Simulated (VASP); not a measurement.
# In3Ga5P8 (P1) in VASP: a series of runs

Runs on In3Ga5P8. Level: PBEsol. Tasks: single point.

Program: VASP 6.6.1. These are calculated values, not measurements. Logs are shortened: lines on timing, memory, paths and dates and some standing lists are left out, and cuts for length are marked.

## 1. The cell of the first run

The typed cell holds 96 atoms: a = 11.844 Å, b = 13.682 Å, c = 13.005 Å, α = 90.00°, β = 90.00°, γ = 90.00°.

## 2. Single point, PBEsol

Contents of INCAR:

```
PREC     = Accurate       # precision mode
ENCUT    = 500            # plane-wave cutoff, eV
EDIFF    = 1E-6           # SCF threshold, eV
ISMEAR   = -1             # smearing method
SIGMA    = 0.05           # smearing width, eV
LREAL    = Auto         
LASPH    = T              # aspherical terms in the spheres
NELM     = 120            # most SCF steps
ALGO     = Normal         # electronic algorithm
ISIF     = 2              # what is computed and relaxed
LWAVE    = F              # write WAVECAR
LCHARG   = F              # write CHGCAR
GGA      = PS             # functional
NBANDS   = 486            # bands
ISYM     = -1           
GGA_COMPAT= F            
KPAR     = 1
```

Contents of KPOINTS:

```
explicit points
1
Reciprocal
  0.25000000   0.25000000   0.25000000 1
```

Contents of POSCAR:

```
In3Ga5P8
1.0
   11.8443698484      0.0000000000      0.0000000000
    0.0000000000     13.6816916677      0.0000000000
    0.0000000000      0.0000000000     13.0047320528
Ga In P
30 18 48
Direct
    0.0012540000      0.1684430000      0.9988020000
    0.9988600000      0.1689420000      0.4995600000
    0.1690620000      0.4146280000      0.9996000000
    0.1639760000      0.4123490000      0.4989100000
    0.6656280000      0.1633070000      0.0001600000
    0.4954060000      0.4212120000      0.0011430000
    0.3337370000      0.6635310000      0.9974460000
    0.1678480000      0.9199170000      0.0006720000
    0.8377540000      0.4126660000      0.5015020000
    0.6609460000      0.6677170000      0.0030660000
    0.6668820000      0.6669790000      0.4975930000
    0.4998030000      0.9130670000      0.0007510000
    0.8357490000      0.9188980000      0.4945390000
    0.1639940000      0.0892470000      0.2469560000
    0.1678100000      0.0881080000      0.7527630000
    0.0039250000      0.3292850000      0.2521780000
    0.0077450000      0.3291160000      0.7463810000
    0.4999980000      0.0825010000      0.2447460000
    0.4962870000      0.0814350000      0.7563260000
    0.3297480000      0.3364460000      0.2473000000
    0.3303230000      0.3370470000      0.7519860000
    0.1687530000      0.5766990000      0.2472460000
    0.1711330000      0.5775150000      0.7529360000
    0.0026140000      0.8382570000      0.2509670000
    0.8370670000      0.0814860000      0.2493240000
    0.8361390000      0.0861840000      0.7490470000
    0.4970320000      0.5851390000      0.2442190000
    0.4955000000      0.5858780000      0.7551810000
    0.3314800000      0.8337380000      0.7596490000
    0.6663470000      0.8347850000      0.2512350000
    0.3345100000      0.1677160000      0.0001390000
    0.3331320000      0.1703410000      0.5015820000
    0.0031680000      0.6657970000      0.0031060000
    0.0014670000      0.6633730000      0.4983560000
    0.6702420000      0.1616970000      0.5004610000
    0.5004160000      0.4236620000      0.4997610000
    0.3319070000      0.6619860000      0.5045870000
    0.1643680000      0.9236390000      0.5010170000
    0.8356490000      0.4113830000      0.9980210000
    0.5015260000      0.9131430000      0.5002930000
    0.8315020000      0.9225710000      0.0041410000
    0.0046750000      0.8383830000      0.7490620000
    0.6663320000      0.3305250000      0.2475690000
    0.6624830000      0.3302760000      0.7527970000
    0.3306780000      0.8321260000      0.2417640000
    0.8326790000      0.5863750000      0.2534480000
    0.8318210000      0.5811310000      0.7470940000
    0.6646520000      0.8350020000      0.7485700000
    0.9988580000      0.1676670000      0.1835550000
    0.0028200000      0.1656130000      0.6842670000
    0.3338410000      0.1692190000      0.1947030000
    0.3350550000      0.1710880000      0.6983870000
    0.1639030000      0.4130940000      0.1836650000
    0.1681880000      0.4154340000      0.6836900000
    0.0115700000      0.6726040000      0.1971040000
    0.0127840000      0.6628530000      0.6919100000
    0.6691270000      0.1555470000      0.1833400000
    0.6634740000      0.1548750000      0.6938200000
    0.4917880000      0.4208830000      0.1843380000
    0.4897430000      0.4237370000      0.6937840000
    0.3303750000      0.6567620000      0.1801140000
    0.3312970000      0.6684010000      0.6996980000
    0.1588880000      0.9267070000      0.1834320000
    0.1798400000      0.9259490000      0.6940530000
    0.8456340000      0.4127360000      0.1907760000
    0.8432040000      0.4063880000      0.6841270000
    0.6577400000      0.6720870000      0.1849080000
    0.6548840000      0.6623480000      0.6794010000
    0.5074000000      0.9197750000      0.1833680000
    0.4873010000      0.9204960000      0.6942270000
    0.8340540000      0.9154850000      0.1975530000
    0.8344610000      0.9258780000      0.6782770000
    0.1575960000      0.0930450000      0.4292840000
    0.1592580000      0.0813510000      0.9352860000
    0.9998910000      0.3316540000      0.4367780000
    0.0121440000      0.3289840000      0.9299780000
    0.4993290000      0.0820640000      0.4257490000
    0.5069730000      0.0754300000      0.9378710000
    0.3269110000      0.3406790000      0.4296980000
    0.3337720000      0.3416780000      0.9348200000
    0.1671890000      0.5702570000      0.4293820000
    0.1742400000      0.5761460000      0.9352560000
    0.9943390000      0.8359570000      0.4328900000
    0.0069450000      0.8391210000      0.9416880000
    0.8441900000      0.0804880000      0.4318990000
    0.8341500000      0.0951080000      0.9328060000
    0.6745350000      0.3352270000      0.4417330000
    0.6533150000      0.3282880000      0.9473410000
    0.5077160000      0.5924620000      0.4257090000
    0.5004180000      0.5848330000      0.9383460000
    0.3287750000      0.8310730000      0.4340250000
    0.3316230000      0.8323160000      0.9436830000
    0.8245200000      0.5761260000      0.4470030000
    0.8224010000      0.5872510000      0.9414900000
    0.6772660000      0.8293730000      0.4347400000
    0.6601730000      0.8291400000      0.9424040000
```

Potentials or basis: VASP PAW PBE potentials, release 64 (Ga_d, In_d, P).

Started as:

```sh
cat potpaw_PBE.64/Ga_d/POTCAR potpaw_PBE.64/In_d/POTCAR potpaw_PBE.64/P/POTCAR > POTCAR
mpirun -np 4 vasp_std > vasp.out
```

OUTCAR:

```text
PREC = Accurate
   ENCUT = 500
   EDIFF = 1E-6
   ISMEAR = -1
   LREAL = Auto
   LASPH = T
   NELM = 120
   ISIF = 2
   GGA = PS
   ISYM = -1

 ion  position               nearest neighbor table
   1  0.001  0.168  0.999-  74 2.37  76 2.38  86 2.38  49 2.40
   2  0.999  0.169  0.500-  73 2.33  85 2.37  75 2.37  50 2.40
   3  0.169  0.415  1.000-  80 2.35  82 2.36  76 2.38  53 2.39
   4  0.164  0.412  0.499-  81 2.34  79 2.34  75 2.38  54 2.40
   5  0.666  0.163  0.000-  88 2.36  86 2.37  78 2.37  57 2.38
   6  0.495  0.421  0.001-  80 2.36  88 2.37  59 2.38  90 2.38
[... 23 lines left out ...]
  30  0.666  0.835  0.251-  71 2.38  69 2.38  67 2.39  95 2.39
  31  0.335  0.168  0.000-  80 2.53  51 2.53  74 2.53  78 2.53
  32  0.333  0.170  0.502-  77 2.51  79 2.51  73 2.51  52 2.56  38 3.92  36 3.99  35 3.99
  33  0.003  0.666  0.003-  84 2.50  94 2.53  55 2.53  82 2.53  46 3.98  39 4.01
  34  0.001  0.663  0.498-  93 2.50  81 2.51  83 2.51  56 2.52  46 3.91  37 3.91  47 3.97
  35  0.670  0.162  0.500-  87 2.49  77 2.50  85 2.50  58 2.52  40 3.94  32 3.99  44 4.01  43 4.02

  36  0.500  0.424  0.500-  89 2.50  87 2.51  79 2.52  60 2.53  37 3.82  32 3.99  44 4.02
  37  0.332  0.662  0.505-  91 2.49  89 2.51  81 2.52  62 2.54  36 3.82  34 3.91  40 3.98
  38  0.164  0.924  0.501-  91 2.48  73 2.50  83 2.51  64 2.52  42 3.92  32 3.92  40 4.00
  39  0.836  0.411  0.998-  65 2.51  94 2.52  88 2.53  76 2.53  44 3.95  43 3.97  47 4.01  33 4.01

  40  0.502  0.913  0.500-  91 2.49  77 2.51  95 2.52  70 2.53  48 3.91  35 3.94  37 3.98  38 4.00

  41  0.832  0.923  0.004-  84 2.51  71 2.52  96 2.53  86 2.54
  42  0.005  0.838  0.749-  64 2.50  84 2.51  56 2.52  72 2.52  38 3.92
  43  0.666  0.331  0.248-  65 2.51  87 2.53  57 2.54  59 2.55  39 3.97  46 4.02  35 4.02
  44  0.662  0.330  0.753-  58 2.52  60 2.53  88 2.53  66 2.54  39 3.95  47 3.98  35 4.01  36 4.02

  45  0.331  0.832  0.242-  91 2.50  63 2.53  69 2.53  61 2.53
  46  0.833  0.586  0.253-  65 2.52  93 2.52  55 2.53  67 2.54  34 3.91  33 3.98  43 4.02
  47  0.832  0.581  0.747-  56 2.52  68 2.53  66 2.53  94 2.53  34 3.97  44 3.98  48 4.00  39 4.01

  48  0.665  0.835  0.749-  70 2.51  96 2.52  68 2.53  72 2.54  40 3.91  47 4.00
  49  0.999  0.168  0.184-  14 2.38  16 2.39   1 2.40  25 2.41
  50  0.003  0.166  0.684-  17 2.38  15 2.40   2 2.40  26 2.41
  51  0.334  0.169  0.195-  18 2.39  20 2.39  14 2.39  31 2.53
  52  0.335  0.171  0.698-  21 2.38  15 2.39  19 2.39  32 2.56
  53  0.164  0.413  0.184-  20 2.38  22 2.39  16 2.39   3 2.39
  54  0.168  0.415  0.684-  21 2.37  17 2.38  23 2.39   4 2.40
[... 40 lines left out ...]
  95  0.677  0.829  0.435-  11 2.37  13 2.37  30 2.39  40 2.52
  96  0.660  0.829  0.942-  10 2.35  12 2.35  48 2.52  41 2.53

IMPORTANT INFORMATION: All symmetrisations will be switched off!
NOSYMM: (Re-)initialisation of all symmetry stuff for point group C_1.

----------------------------------------------------------------------------------------

                                     Primitive cell

  volume of cell :    2107.4300

  direct lattice vectors                    reciprocal lattice vectors
    11.844369848  0.000000000  0.000000000     0.084428299  0.000000000  0.000000000
     0.000000000 13.681691668  0.000000000     0.000000000  0.073090377  0.000000000
     0.000000000  0.000000000 13.004732053     0.000000000  0.000000000  0.076895087

  length of vectors
    11.844369848 13.681691668 13.004732053     0.084428299  0.073090377  0.076895087

  position of ions in fractional coordinates (direct lattice)
     0.001254000  0.168443000  0.998802000
     0.998860000  0.168942000  0.499560000
[... 216 lines left out ...]
   ICHARG =      2    charge: 1-file 2-atom 10-const
   ISPIN  =      1    spin polarized calculation?
   LNONCOLLINEAR =      F non collinear calculations
   LSORBIT =      F    spin-orbit coupling
   LASPH  =      T    aspherical Exc in radial PAW
   ENCUT  =  500.0 eV  36.75 Ry    6.06 a.u.  21.60 24.94 23.71*2*pi/ulx,y,z
   NELM   =    120;   NELMIN=  2; NELMDL= -5     # of ELM steps
   EDIFF  = 0.1E-05   stopping-criterion for ELM
   LREAL  =      T    real-space projection
   EDIFFG = 0.1E-04   stopping-criterion for IOM
   NSW    =      0    number of steps for IOM
   IBRION =     -1    ionic relax: 0-MD 1-quasi-New 2-CG
   NFREE  =      0    steps in history (QN), initial steepest desc. (CG)
   ISIF   =      2    stress and relaxation
   ISYM   =     -1    0-nonsym 1-usesym 2-fastsym
   POTIM  = 0.5000    time-step for ionic-motion
   TEBEG  =    0.0;   TEEND  =   0.0 temperature during run
   PSTRESS=    0.0 pullay stress
   NELECT =     864.0000    total number of electrons
   NUPDOWN=      -1.0000    fix difference up-down
   EMIN   =  10.00;   EMAX   =-10.00  energy-range for DOS
   EFERMI =   0.00;   METHOD = LEGACY
   ISMEAR =    -1;   SIGMA  =   0.05  broadening in eV -4-tet -1-fermi 0-gaus
   EFERMI_NEDOS =   21; number of points for ismear=-14 and -15
   IALGO  =     38    algorithm
   IMIX   =      4    mixing-type and parameters
     AMIX     =   0.40;   BMIX     =  1.00
     AMIX_MAG =   1.60;   BMIX_MAG =  1.00
  volume/ion in A,a.u.               =      21.95       148.14
  Fermi-wavevector in a.u.,A,eV,Ry     =   1.216172  2.298232 20.124030  1.479074
  Thomas-Fermi vector in A             =   2.351535
   LORBIT       =      0    0 simple, 1 ext, 2 COOP (PROOUT), +10 PAW based schemes
   GGA     = PS    functional components
   LHFCALC =     F    Hartree Fock is set to
   AEXX    =    0.0000 exact exchange contribution
   IVDW    =     0    specifies the selected vdW correction
   LEPSILON=     F    determine dielectric tensor
   LRPA    =     F    only Hartree local field effects (RPA)
 non-spin polarized calculation
  energy-cutoff  :      500.00
  volume of cell :     2107.43
 maximum number of plane-waves:     53494
 NGX is ok and might be reduce to    90

 number of electron     864.0000049 magnetization

 Free energy of the ion-electron system (eV)
  ---------------------------------------------------
  ext. energy  EPLUGINS =         0.00000000
  ---------------------------------------------------
  free energy    TOTEN  =      -460.28235998 eV

  energy without entropy =     -460.28235968  energy(sigma->0) =     -460.28235983

 E-fermi :   5.5750     XC(G=0):  -9.8247

 val. band max:        4.7607673574   @ k =   0.2500   0.2500   0.2500
 cond. band min:       6.3935074091   @ k =   0.2500   0.2500   0.2500
 fundamental gap:      1.6327400517
 Fermi energy:         5.5749774533

 k-point     1 :       0.2500    0.2500    0.2500
  band No.  band energies     occupation
      1      -9.8064      2.00000
      2      -9.8021      2.00000
      3      -9.7989      2.00000
      4      -9.7981      2.00000
      5      -9.7968      2.00000
      6      -9.7932      2.00000
[... 436 lines left out ...]
    443       7.0233      0.00000
    444       7.0610      0.00000
 [bands above 444 left out]

------------------------ aborting loop because EDIFF is reached ----------------------------------------

  FORCE on cell =-STRESS in cart. coord.  units (eV):
  Direction    XX          YY          ZZ          XY          YZ          ZX
  --------------------------------------------------------------------------------------
  -------------------------------------------------------------------------------------
  Total       -0.6215577     -0.5856516     -0.6108772     -0.3141079     -0.1888488      0.3726980
  in kB       -0.4725403     -0.4452427     -0.4644204     -0.2388011     -0.1435726      0.2833443
  external PRESSURE =      -0.4607345 kB  Pullay stress =       0.0000000 kB

 VOLUME and BASIS-vectors are now :
 -----------------------------------------------------------------------------
  energy-cutoff  :      500.00
  volume of cell :     2107.43
      direct lattice vectors                 reciprocal lattice vectors
    11.844369848  0.000000000  0.000000000     0.084428299  0.000000000  0.000000000
     0.000000000 13.681691668  0.000000000     0.000000000  0.073090377  0.000000000
     0.000000000  0.000000000 13.004732053     0.000000000  0.000000000  0.076895087

 POSITION                                       TOTAL-FORCE (eV/Angst)
 -----------------------------------------------------------------------------------
      0.01485      2.30459     12.98915         0.000704     -0.000874     -0.001517
     11.83087      2.31141      6.49664         0.000222     -0.003007     -0.004575
      2.00243      5.67281     12.99953         0.001080      0.001305     -0.000968
      1.94219      5.64163      6.48819        -0.000731     -0.000563     -0.005009
      7.88394      2.23432      0.00208        -0.000122     -0.002235     -0.001736
      5.86777      5.76289      0.01486         0.000521     -0.000429     -0.001539
[... 88 lines left out ...]
      8.02179     11.34723      5.65368         0.006599     -0.004102     -0.001329
      7.81933     11.34404     12.25571        -0.004456     -0.005362      0.004167
 -----------------------------------------------------------------------------------
    total drift:                                0.011403      0.033047      0.013208

  FREE ENERGIE OF THE ION-ELECTRON SYSTEM (eV)
  ---------------------------------------------------
  free  energy   TOTEN  =      -460.2823599829 eV

  energy  without entropy=     -460.2823596788  energy(sigma->0) =     -460.28235983
```

Run time: 13 min. Hardware: 4 MPI ranks of Intel Xeon Platinum 8488C (Sapphire Rapids), shared host; peak memory 0.72 GiB.

Results:

```yaml
Free_energy: -460.2824 eV
Pressure: 0.0 GPa
Largest_force: 0.012 eV/Å
Band_gap_on_the_k_mesh: 1.63 eV
```

Forces on the atoms (eV/Å):
```
Ga   0.001 -0.001 -0.002
Ga   0.000 -0.003 -0.005
Ga   0.001  0.001 -0.001
Ga  -0.001 -0.001 -0.005
Ga   0.000 -0.002 -0.002
Ga   0.001  0.000 -0.002
Ga   0.000 -0.004  0.000
Ga  -0.003  0.001 -0.002
Ga  -0.001 -0.001 -0.003
Ga   0.001  0.002  0.000
Ga   0.000 -0.002 -0.005
Ga   0.002  0.000 -0.002
Ga   0.003  0.002 -0.004
Ga  -0.002  0.000 -0.003
Ga   0.000 -0.003 -0.001
Ga  -0.005  0.001 -0.003
Ga  -0.003  0.000 -0.005
Ga  -0.001 -0.001  0.002
Ga   0.000 -0.005  0.000
Ga  -0.001  0.002  0.000
Ga   0.001  0.002 -0.002
Ga   0.001  0.001 -0.001
Ga  -0.002  0.001  0.001
Ga   0.000  0.003 -0.002
Ga  -0.001 -0.003 -0.001
Ga   0.000  0.000  0.001
Ga   0.002  0.000  0.000
Ga   0.001  0.000 -0.002
Ga  -0.001  0.006 -0.003
Ga  -0.002  0.001 -0.003
In   0.004  0.001  0.000
In  -0.001  0.002  0.002
In   0.003  0.006 -0.002
In  -0.001  0.001  0.000
In  -0.008  0.004 -0.001
In  -0.005 -0.001 -0.003
In   0.001  0.004  0.002
In   0.008  0.003 -0.002
In  -0.001  0.004 -0.005
In  -0.005  0.002 -0.002
In   0.004 -0.003  0.000
In   0.001 -0.007 -0.004
In  -0.004 -0.003  0.001
In  -0.003  0.002  0.006
In  -0.001  0.005 -0.001
In   0.001 -0.007 -0.006
In   0.000 -0.002 -0.001
In   0.000  0.000  0.001
P    0.002  0.006  0.003
P   -0.001  0.001  0.006
P    0.000 -0.001  0.000
P    0.000  0.003  0.008
P   -0.001 -0.005  0.003
P    0.000  0.002  0.007
P    0.004  0.005  0.006
P    0.008 -0.008  0.005
P    0.001 -0.001  0.004
P   -0.003 -0.005  0.003
P   -0.004 -0.001  0.000
P   -0.005 -0.003  0.009
P   -0.004  0.000 -0.003
P   -0.001 -0.003  0.004
P   -0.001  0.003  0.002
P    0.006 -0.001  0.008
P    0.003 -0.007  0.000
P    0.008 -0.002  0.005
P   -0.002 -0.001  0.003
P   -0.003  0.000 -0.007
P    0.009  0.002  0.002
P   -0.001  0.000 -0.003
P    0.004  0.000  0.005
P    0.002  0.003 -0.006
P   -0.007 -0.001 -0.008
P   -0.002  0.000 -0.001
P    0.002  0.003  0.002
P    0.005  0.001  0.001
P    0.002  0.004 -0.002
P    0.008  0.001  0.004
P   -0.006  0.001 -0.002
P   -0.001  0.002 -0.003
P    0.001 -0.002 -0.001
P    0.002  0.003  0.003
P   -0.007  0.002 -0.002
P    0.011  0.003  0.003
P    0.001 -0.004 -0.002
P   -0.002  0.004 -0.002
P   -0.001  0.002  0.005
P   -0.004 -0.004  0.004
P    0.005  0.001  0.000
P   -0.001  0.000 -0.003
P    0.001 -0.002  0.004
P   -0.001 -0.008 -0.002
P   -0.008  0.000  0.007
P   -0.005  0.007  0.002
P    0.007 -0.004 -0.001
P   -0.004 -0.005  0.004
```

Caveat: the PAW data sets were made with another functional, which shifts forces and pressure a little; spin-orbit coupling is left out, which moves the levels of the heavy elements; a shifted mesh leaves out Γ, where band edges can lie.

(Part 1 of 2 ends here.)
